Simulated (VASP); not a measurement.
Here is a VASP 6.6.1 calculation.

File INCAR:

```
SYSTEM = La
PREC = Accurate ; ENCUT = 520
EDIFF = 1E-7 ; ISMEAR = -1
SIGMA = 0.08 ; LREAL = .False.
LASPH = .True. ; NELM = 100
ALGO = Normal ; ISIF = 2
LWAVE = .False. ; LCHARG = .True.
GGA = PS ; LELF = .True.
LVHAR = .True. ; NBANDS = 12
```

The input KPOINTS:

```
Automatic mesh
0
Gamma
  14 14 14
  0 0 0
```

File POSCAR:

```
La
1.0
   -1.9757638209      1.9757638209      1.9757638209
    1.9757638209     -1.9757638209      1.9757638209
    1.9757638209      1.9757638209     -1.9757638209
La
1
Direct
    0.0000000000      0.0000000000      0.0000000000
```

Potentials or basis: VASP PAW PBE potentials, release 64 (La).

Command:

```console
$ cat potpaw_PBE.64/La/POTCAR > POTCAR
$ mpirun -np 1 vasp_std > vasp.out
```

(1) Predict the pressure.

(2) Estimate the band gap on the k mesh.

Answers

(1) 4.1 GPa.

(2) zero (an odd number of electrons rules out a gap without spin polarisation).

Caveat: the cell stands under pressure; the PAW data sets were made with another functional, which shifts forces and pressure a little; spin-orbit coupling is left out, which moves the levels of the heavy elements.

Cost: the PBEsol single point behind this took 29 s of wall time on one MPI rank of Intel Xeon 8481C. The host was shared with other jobs, which can slow a run.
